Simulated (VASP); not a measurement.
# GdO (Pm-3m) in VASP: a series of runs

Runs on GdO. Level: PBE+U. Tasks: single point.

Everything below comes from runs of VASP 6.6.1. Logs are shortened: lines on timing, memory, paths and dates and some standing lists are left out, and cuts for length are marked.

**1. The cell of the first run**

The structure is cubic, space group Pm-3m (No. 221). Conventional cell: a = 3.033 Å, b = 3.033 Å, c = 3.033 Å, α = 90.00°, β = 90.00°, γ = 90.00°. Gd (site symmetry m-3m) has 8 O at 2.63 Å and 6 Gd at 3.03 Å within 3.5 Å. Within 3.5 Å of O (site symmetry m-3m) lie 8 Gd at 2.63 Å and 6 O at 3.03 Å.

**2. Single point, PBE+U, collinear spin, antiferromagnetic start**

Input file INCAR:

```
SYSTEM = GdO
PREC = Accurate ; ENCUT = 520
EDIFF = 1E-6 ; ISMEAR = 0
SIGMA = 0.05 ; LREAL = .False.
LASPH = .True. ; NELM = 150
ALGO = Normal ; ISIF = 2
LWAVE = .False. ; LCHARG = .False.
ISPIN = 2 ; MAGMOM = 7 -7 0 0
LORBIT = 11 ; LMAXMIX = 6
LDAU = .True. ; LDAUTYPE = 2
LDAUL = 3 -1 ; LDAUU = 6 0
LDAUJ = 0 0 ; LDAUPRINT = 1
GGA = PE ; NBANDS = 36
```

Input file KPOINTS:

```
regular mesh
0
Gamma
  10 10 5
  0 0 0
```

Input file POSCAR:

```
GdO
1.0
    3.0325203067      0.0000000000      0.0000000000
    0.0000000000      3.0325203067      3.0325203067
    0.0000000000      0.0000000000      6.0650406134
Gd O
2 2
Direct
    0.0000000000      0.0000000000      0.0000000000
    0.0000000000      0.0000000000      0.5000000000
    0.5000000000      0.5000000000      0.0000000000
    0.5000000000      0.5000000000      0.5000000000
```

Potentials or basis: VASP PAW PBE potentials, release 64 (Gd, O).

Launch:

```sh
> cat potpaw_PBE.64/Gd/POTCAR potpaw_PBE.64/O/POTCAR > POTCAR
> mpirun -np 1 vasp_std > vasp.out
```

OUTCAR:

```text
SYSTEM = GdO
   PREC = Accurate
   ENCUT = 520
   EDIFF = 1E-6
   ISMEAR = 0
   LREAL = .False.
   LASPH = .True.
   NELM = 150
   ISIF = 2
   ISPIN = 2
   LORBIT = 11
   GGA = PE

 ion  position               nearest neighbor table
   1  0.000  0.000  0.000-   3 2.63   4 2.63   3 2.63   4 2.63   3 2.63   4 2.63   3 2.63   4 2.63
                             2 3.03   2 3.03   2 3.03   2 3.03
   2  0.000  0.000  0.500-   4 2.63   3 2.63   3 2.63   4 2.63   4 2.63   3 2.63   3 2.63   4 2.63
                             1 3.03   1 3.03   1 3.03   1 3.03
   3  0.500  0.500  0.000-   1 2.63   2 2.63   1 2.63   2 2.63   1 2.63   2 2.63   1 2.63   2 2.63

   4  0.500  0.500  0.500-   2 2.63   1 2.63   1 2.63   2 2.63   2 2.63   1 2.63   1 2.63   2 2.63

  LATTYP: Found a simple tetragonal cell.
 ALAT       =     4.2886313459
 C/A-ratio  =     0.7071067812

  Lattice vectors:

 A1 = (   0.0000000000,   3.0325203067,  -3.0325203067)
 A2 = (   0.0000000000,   3.0325203067,   3.0325203067)
 A3 = (   3.0325203067,   0.0000000000,   0.0000000000)

Analysis of symmetry for initial positions (statically):
=====================================================================
 Subroutine PRICEL returns following result:

  LATTYP: Found a simple cubic cell.
 ALAT       =     3.0325203067
[... 12 lines left out ...]
 Subroutine GETGRP returns: Found 16 space group operations
 (whereof 16 operations were pure point group operations)
 out of a pool of 16 trial point group operations.

The static configuration has the point symmetry D_4h.

Analysis of symmetry for dynamics (positions and initial velocities):
=====================================================================
 Subroutine PRICEL returns following result:

  LATTYP: Found a simple cubic cell.
 ALAT       =     3.0325203067
[... 12 lines left out ...]
 Subroutine GETGRP returns: Found 16 space group operations
 (whereof 16 operations were pure point group operations)
 out of a pool of 16 trial point group operations.

The dynamic configuration has the point symmetry D_4h.

Analysis of structural, dynamic, and magnetic symmetry:
=====================================================================
 Subroutine PRICEL returns following result:

  LATTYP: Found a simple cubic cell.
 ALAT       =     3.0325203067
[... 12 lines left out ...]
 Subroutine GETGRP returns: Found 16 space group operations
 (whereof 16 operations were pure point group operations)
 out of a pool of 16 trial point group operations.

The overall configuration has the point symmetry D_4h.

 Subroutine INISYM returns: Found 16 space group operations
 (whereof 16 operations are pure point group operations),
 and found     2 'primitive' translations

----------------------------------------------------------------------------------------

                                     Primitive cell

[... 175 lines left out ...]

atom =   2  type =  1  l = 3

 onsite density matrix

spin component  1

  0.0055  0.0000  0.0023 -0.0000  0.0000  0.0000  0.0000
  0.0000  0.0098  0.0000  0.0000 -0.0000  0.0000 -0.0000
  0.0023  0.0000  0.0047 -0.0000  0.0000  0.0000 -0.0000
 -0.0000  0.0000 -0.0000  0.0075 -0.0000  0.0002 -0.0000
  0.0000 -0.0000  0.0000 -0.0000  0.0035  0.0000 -0.0008
  0.0000  0.0000  0.0000  0.0002  0.0000  0.0027  0.0000
  0.0000 -0.0000 -0.0000 -0.0000 -0.0008  0.0000  0.0039

spin component  2

  0.9905  0.0000 -0.0003  0.0000 -0.0000 -0.0000  0.0000
  0.0000  0.9961 -0.0000  0.0000 -0.0000 -0.0000 -0.0000
 -0.0003 -0.0000  0.9907  0.0000 -0.0000  0.0000 -0.0000
  0.0000  0.0000  0.0000  0.9903 -0.0000  0.0000  0.0000
 -0.0000 -0.0000 -0.0000 -0.0000  0.9908 -0.0000  0.0001
 -0.0000 -0.0000  0.0000  0.0000 -0.0000  0.9909  0.0000
  0.0000 -0.0000 -0.0000  0.0000  0.0001  0.0000  0.9908

 occupancies and eigenvectors

  o =  0.0027  v = -0.0004  0.0000  0.0005  0.0371  0.0000 -0.9993  0.0000  0.0000  0.0000  0.0000  0.0000  0.0000  0.0000  0.0000      0.0000  0.0000  0.0000  0.0000  0.0000  0.0000  0.0000  0.0000  0.0000  0.0000  0.0000  0.0000  0.0000  0.0000
  o =  0.0027  v = -0.6413 -0.0000  0.7673 -0.0000  0.0000  0.0006  0.0000  0.0000  0.0000  0.0000  0.0000  0.0000  0.0000  0.0000      0.0000  0.0000  0.0000  0.0000  0.0000  0.0000  0.0000  0.0000  0.0000  0.0000  0.0000  0.0000  0.0000  0.0000
  o =  0.0028  v =  0.0000  0.0000 -0.0000 -0.0000  0.7906  0.0000  0.6124  0.0000  0.0000  0.0000  0.0000  0.0000  0.0000  0.0000      0.0000  0.0000  0.0000  0.0000  0.0000  0.0000  0.0000  0.0000  0.0000  0.0000  0.0000  0.0000  0.0000  0.0000
  o =  0.0045  v = -0.0000 -0.0000  0.0000  0.0000  0.6124  0.0000 -0.7906  0.0000  0.0000  0.0000  0.0000  0.0000  0.0000  0.0000      0.0000  0.0000  0.0000  0.0000  0.0000  0.0000  0.0000  0.0000  0.0000  0.0000  0.0000  0.0000  0.0000  0.0000
  o =  0.0075  v = -0.7673  0.0000 -0.6413 -0.0004 -0.0000 -0.0000  0.0000  0.0000  0.0000  0.0000  0.0000  0.0000  0.0000  0.0000      0.0000  0.0000  0.0000  0.0000  0.0000  0.0000  0.0000  0.0000  0.0000  0.0000  0.0000  0.0000  0.0000  0.0000
  o =  0.0075  v = -0.0003  0.0000 -0.0002  0.9993  0.0000  0.0371  0.0000  0.0000  0.0000  0.0000  0.0000  0.0000  0.0000  0.0000      0.0000  0.0000  0.0000  0.0000  0.0000  0.0000  0.0000  0.0000  0.0000  0.0000  0.0000  0.0000  0.0000  0.0000
  o =  0.0098  v =  0.0000  1.0000  0.0000 -0.0000 -0.0000  0.0000 -0.0000  0.0000  0.0000  0.0000  0.0000  0.0000  0.0000  0.0000      0.0000  0.0000  0.0000  0.0000  0.0000  0.0000  0.0000  0.0000  0.0000  0.0000  0.0000  0.0000  0.0000  0.0000
  o =  0.9903  v =  0.0000  0.0000  0.0000  0.0000  0.0000  0.0000  0.0000  0.0000 -0.0000 -0.0000 -0.9988 -0.0000  0.0488  0.0000      0.0000  0.0000  0.0000  0.0000  0.0000  0.0000  0.0000  0.0000  0.0000  0.0000  0.0000  0.0000  0.0000  0.0000
  o =  0.9903  v =  0.0000  0.0000  0.0000  0.0000  0.0000  0.0000  0.0000 -0.8195  0.0000 -0.5731  0.0000 -0.0000 -0.0000  0.0000      0.0000  0.0000  0.0000  0.0000  0.0000  0.0000  0.0000  0.0000  0.0000  0.0000  0.0000  0.0000  0.0000  0.0000
  o =  0.9907  v =  0.0000  0.0000  0.0000  0.0000  0.0000  0.0000  0.0000  0.0000  0.0000  0.0000  0.0000 -0.6124 -0.0000  0.7906      0.0000  0.0000  0.0000  0.0000  0.0000  0.0000  0.0000  0.0000  0.0000  0.0000  0.0000  0.0000  0.0000  0.0000
  o =  0.9909  v =  0.0000  0.0000  0.0000  0.0000  0.0000  0.0000  0.0000  0.0000  0.0000 -0.0000  0.0488 -0.0000  0.9988 -0.0000      0.0000  0.0000  0.0000  0.0000  0.0000  0.0000  0.0000  0.0000  0.0000  0.0000  0.0000  0.0000  0.0000  0.0000
  o =  0.9909  v =  0.0000  0.0000  0.0000  0.0000  0.0000  0.0000  0.0000 -0.5731 -0.0000  0.8195 -0.0000  0.0000  0.0000 -0.0000      0.0000  0.0000  0.0000  0.0000  0.0000  0.0000  0.0000  0.0000  0.0000  0.0000  0.0000  0.0000  0.0000  0.0000
  o =  0.9909  v =  0.0000  0.0000  0.0000  0.0000  0.0000  0.0000  0.0000  0.0000 -0.0000  0.0000  0.0000  0.7906  0.0000  0.6124      0.0000  0.0000  0.0000  0.0000  0.0000  0.0000  0.0000  0.0000  0.0000  0.0000  0.0000  0.0000  0.0000  0.0000
  o =  0.9961  v =  0.0000  0.0000  0.0000  0.0000  0.0000  0.0000  0.0000  0.0000  1.0000  0.0000 -0.0000  0.0000 -0.0000  0.0000      0.0000  0.0000  0.0000  0.0000  0.0000  0.0000  0.0000  0.0000  0.0000  0.0000  0.0000  0.0000  0.0000  0.0000

 number of electron      47.9999999 magnetization       0.0000000

 Free energy of the ion-electron system (eV)
  ---------------------------------------------------
  ext. energy  EPLUGINS =         0.00000000
  ---------------------------------------------------
  free energy    TOTEN  =       -41.07627211 eV

  energy without entropy =      -41.07529163  energy(sigma->0) =      -41.07578187

 E-fermi :   6.6307     XC(G=0): -12.1729

 val. band max:        6.6043126384   @ k =   0.2000   0.0000   0.2000
 cond. band min:       6.6357381934   @ k =   0.5000   0.5000   0.2000
 fundamental gap:      0.0314255550
 Fermi energy:         6.6307459646

 spin component 1

 k-point     1 :       0.0000    0.0000    0.0000
  band No.  band energies     occupation
      1     -39.4468      1.00000
      2     -36.2307      1.00000
      3     -17.1525      1.00000
      4     -17.1525      1.00000
      5     -16.0853      1.00000
      6     -14.4580      1.00000
[... 1865 lines left out ...]
     35      10.1796      0.00000
     36      10.5211      0.00000

 [... further k-points ...]

------------------------ aborting loop because EDIFF is reached ----------------------------------------

  FORCE on cell =-STRESS in cart. coord.  units (eV):
  Direction    XX          YY          ZZ          XY          YZ          ZX
  --------------------------------------------------------------------------------------
  -------------------------------------------------------------------------------------
  Total        0.0284188     -0.3512923     -0.3512923      0.0000000      0.0000000     -0.0000000
  in kB        0.8163484    -10.0910887    -10.0910887      0.0000000      0.0000000     -0.0000000
  external PRESSURE =      -6.4552763 kB  Pullay stress =       0.0000000 kB

 VOLUME and BASIS-vectors are now :
 -----------------------------------------------------------------------------
  energy-cutoff  :      520.00
  volume of cell :       55.78
      direct lattice vectors                 reciprocal lattice vectors
     3.032520307  0.000000000  0.000000000     0.329758715  0.000000000  0.000000000
     0.000000000  3.032520307  3.032520307     0.000000000  0.329758715  0.000000000
     0.000000000  0.000000000  6.065040613     0.000000000 -0.164879358  0.164879358

 POSITION                                       TOTAL-FORCE (eV/Angst)
 -----------------------------------------------------------------------------------
      0.00000      0.00000      0.00000         0.000000      0.000000     -0.000000
      0.00000      0.00000      3.03252         0.000000      0.000000     -0.000000
      1.51626      1.51626      1.51626         0.000000     -0.000000     -0.000000
      1.51626      1.51626      4.54878         0.000000     -0.000000      0.000000
 -----------------------------------------------------------------------------------
    total drift:                                0.000000     -0.000000      0.000000

  FREE ENERGIE OF THE ION-ELECTRON SYSTEM (eV)
  ---------------------------------------------------
  free  energy   TOTEN  =       -41.0762721090 eV

  energy  without entropy=      -41.0752916258  energy(sigma->0) =      -41.07578187

 total charge

# of ion       s       p       d       f       tot
--------------------------------------------------
    1        2.019   5.587   0.780   6.970  15.357
    2        2.019   5.587   0.780   6.970  15.357
    3        1.550   3.399   0.000   0.000   4.949
    4        1.550   3.399   0.000   0.000   4.949
--------------------------------------------------
tot          7.137  17.973   1.561  13.941  40.611

 magnetization (x)

# of ion       s       p       d       f       tot
--------------------------------------------------
    1       -0.006  -0.088   0.182   6.897   6.985
    2        0.006   0.088  -0.182  -6.897  -6.985
    3        0.000   0.000   0.000   0.000   0.000
    4        0.000   0.000   0.000   0.000   0.000
--------------------------------------------------
tot          0.000   0.000   0.000   0.000   0.000
```

Run time: 6.5 min. Hardware: 1 thread of Intel Xeon Platinum 8488C (Sapphire Rapids), shared host; peak memory 0.37 GiB.

What came out:

```yaml
Free_energy: -41.0763 eV
Pressure: -0.6 GPa
Band_gap_on_the_k_mesh: zero (filled and empty bands overlap)
Net_moment: 0.00 μB per cell
Site_moments: Gd +6.99, -6.99; O +0.00 μB
Valence_electrons_inside_the_program's_atomic_spheres: Gd 15.36; O 4.95
```

Eigenvalues of the final occupation matrices:
```csv
site,spin,trace,eigenvalues
site 1 f,1,6.94,0.99 0.99 0.99 0.99 0.99 0.99 1.00
site 1 f,2,0.04,0.00 0.00 0.00 0.00 0.01 0.01 0.01
site 2 f,1,0.04,0.00 0.00 0.00 0.00 0.01 0.01 0.01
site 2 f,2,6.94,0.99 0.99 0.99 0.99 0.99 0.99 1.00
```

Caveat: spin-orbit coupling is left out, which moves the levels of the heavy elements. The state reached can hang on the start; a lower one may exist.

**3. Single point, PBE+U, collinear spin, ferromagnetic start (13.52 Å³/atom)**

Input file INCAR:

```
SYSTEM = GdO
ALGO     = Normal         ! electronic algorithm
EDIFF    = 1E-6           ! SCF threshold, eV
ENCUT    = 600            ! plane-wave cutoff, eV
GGA      = PE             ! functional
GGA_COMPAT= .FALSE.      
ISIF     = 2              ! what is computed and relaxed
ISMEAR   = 0              ! smearing method
ISPIN    = 2              ! spin polarisation
LASPH    = .TRUE.         ! aspherical terms in the spheres
LCHARG   = .TRUE.         ! write CHGCAR
LDAU     = .TRUE.         ! DFT+U
LDAUJ    = 0 0          
LDAUL    = 3 -1           ! shell
LDAUPRINT= 1            
LDAUTYPE = 2            
LDAUU    = 6 0            ! U, eV
LELF     = .TRUE.         ! ELF
LMAXMIX  = 6              ! l up to which the mixer works
LORBIT   = 11             ! projections on sites
LREAL    = .FALSE.        ! projectors in reciprocal space
LVHAR    = .TRUE.       
LWAVE    = .FALSE.        ! write WAVECAR
MAGMOM   = 7.89 -0.03     ! initial moments
NBANDS   = 23             ! bands
NELM     = 200            ! most SCF steps
PREC     = Accurate       ! precision mode
SIGMA    = 0.05           ! smearing width, eV
```

Input file KPOINTS:

```
k-points
0
G
  10 10 10
  0 0 0
```

Input file POSCAR:

```
GdO
1.0
    3.0018193691      0.0000000000      0.0000000000
    0.0000000000      3.0018193691      0.0000000000
    0.0000000000      0.0000000000      3.0018193691
Gd O
1 1
Direct
    0.0000000000      0.0000000000      0.0000000000
    0.5000000000      0.5000000000      0.5000000000
```

Potentials or basis: VASP PAW PBE potentials, release 64 (Gd, O).

Launch:

```sh
> cat potpaw_PBE.64/Gd/POTCAR potpaw_PBE.64/O/POTCAR > POTCAR
> mpirun -np 1 vasp_std > vasp.out
```

Wall time 52 s (1 thread of Intel Xeon (Emerald Rapids), shared host); peak memory 0.21 GiB.

Results (log left out):

```yaml
Free_energy: -20.6220 eV
Pressure: 4.0 GPa
Net_moment: 7.50 μB per cell
Site_moments: Gd +7.12; O -0.04 μB
Valence_electrons_inside_the_program's_atomic_spheres: Gd 15.38; O 4.96
```

Levels at points of the mesh, in eV from the Fermi level:
Spin up:
```csv
k point,band 13,band 14,band 15,band 16,band 17,band 18,band 19,band 20
"(0.00, 0.00, 0.00)",-4.21,-4.21,-4.21,-3.07,-3.07,0.09,5.77,5.77
"(0.50, 0.00, 0.00)",-7.95,-5.17,-5.17,-1.97,2.65,4.66,4.66,6.39
"(0.50, 0.50, 0.00)",-5.52,-5.52,-4.07,-1.51,-0.38,2.46,2.46,8.55
"(0.50, 0.50, 0.50)",-7.91,-7.91,-7.91,3.92,3.92,3.92,8.89,8.89
```
Spin down:
```csv
k point,band 6,band 7,band 8,band 9,band 10,band 11
"(0.00, 0.00, 0.00)",-4.36,-4.36,-4.36,-1.71,-1.71,1.20
"(0.50, 0.00, 0.00)",-7.60,-5.11,-5.11,-0.44,1.89,2.25
"(0.50, 0.50, 0.00)",-5.51,-5.51,-4.42,-0.02,0.52,2.33
"(0.50, 0.50, 0.50)",-7.70,-7.70,-7.70,2.48,2.48,2.48
```

Eigenvalues of the final occupation matrices:
```csv
site,spin,trace,eigenvalues
site 1 f,1,6.94,0.99 0.99 0.99 0.99 0.99 0.99 1.00
site 1 f,2,0.03,0.00 0.00 0.00 0.00 0.00 0.00 0.01
```

Caveat: the cell stands under pressure; spin-orbit coupling is left out, which moves the levels of the heavy elements; a cell with one magnetic atom can't hold antiferromagnetic order, which such compounds often take.

The gap in the log of VASP goes by the Fermi energy; the results here count the filled bands.